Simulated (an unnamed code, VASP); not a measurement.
## One calculation of Rh, two programs

INCAR

```
SYSTEM = Rh
PREC = Accurate
ENCUT = 500
EDIFF = 1E-7
ISMEAR = -1
SIGMA = 0.15
LREAL = .FALSE.
LASPH = .TRUE.
NELM = 120
ALGO = Normal
ISIF = 3
LWAVE = .FALSE.
LCHARG = .FALSE.
GGA = PE
IBRION = 2
NSW = 80
EDIFFG = -0.001
GGA_COMPAT = .FALSE.
NELMIN = 4
```

KPOINTS

```
regular mesh
0
G
  20 20 20
  0 0 0
```

POSCAR

```
Rh
1.0
    0.0000000000      1.9149173309      1.9149173309
    1.9149173309      0.0000000000      1.9149173309
    1.9149173309      1.9149173309      0.0000000000
Rh
1
Direct
    0.0000000000      0.0000000000      0.0000000000
```

Input for the unnamed code:

```yaml
crystal:
  lattice:
    - [0.0, 1.9149173309, 1.9149173309]
    - [1.9149173309, 0.0, 1.9149173309]
    - [1.9149173309, 1.9149173309, 0.0]
  atoms:
    - { symbol: Rh, position: [0.0, 0.0, 0.0] }
basis:
  ecutwfc: 600.0
kpoints:
  mp_grid: { grid: [20, 20, 20] }
hamiltonian:
  xc: pbe
scf:
  occupations: { method: fermi_dirac, width: 0.15 }
output:
  forces: true
  stress: true
  eigenvalues: true
relax:
  adjacent_minimum: "off"
  f_tol: 0.001
  max_steps: 60
  cell: { stress_tol: 0.01 }
```

Alike in both runs: task relaxation of cell and atoms; functional PBE; k mesh 20 × 20 × 20; occupations fermi-dirac, width 0.15 eV; no spin polarisation.

```csv
,VASP,unnamed code
version,VASP 6.6.1,unnamed code
potentials or method,"VASP PAW PBE potentials, release 64 (Rh_pv)","scalar-relativistic, plane waves, PAW"
plane-wave cutoff (eV),500,600
valence electrons in the cell,15,17
```

VASP gave:

```
gap on the k mesh at the Fermi level, each at its own relaxed structure (eV)  : none
relaxed volume (Å³/atom)                                                      : 14.11
relaxed length of the cell vector where the two differ most in proportion (Å) : 2.712
```

Estimate the unnamed code's values.

gap on the k mesh at the Fermi level, each at its own relaxed structure (eV): none; relaxed volume (Å³/atom): 14.10; relaxed length of the cell vector where the two differ most in proportion (Å): 2.712.

A gap of «none» marks a metal or a gap that the smearing closes. VASP's potentials hold 15 valence electrons a cell and the unnamed code's 17, so a difference there can come from the potentials and not from the codes.

Run times:

- unnamed code: 3.4 s of wall time on 4 threads of an Intel Xeon 6975P-C (Granite Rapids), started by `dft run input.yaml --threads 4 --pin off --max-ram 10240MiB --backend cpu --events-out ev --progress --plain --runs-dir out`.

Each run was timed once on a shared host, so it is rough. The unnamed code's time covers its whole relaxation, of 4 steps. The unnamed code was a development build.
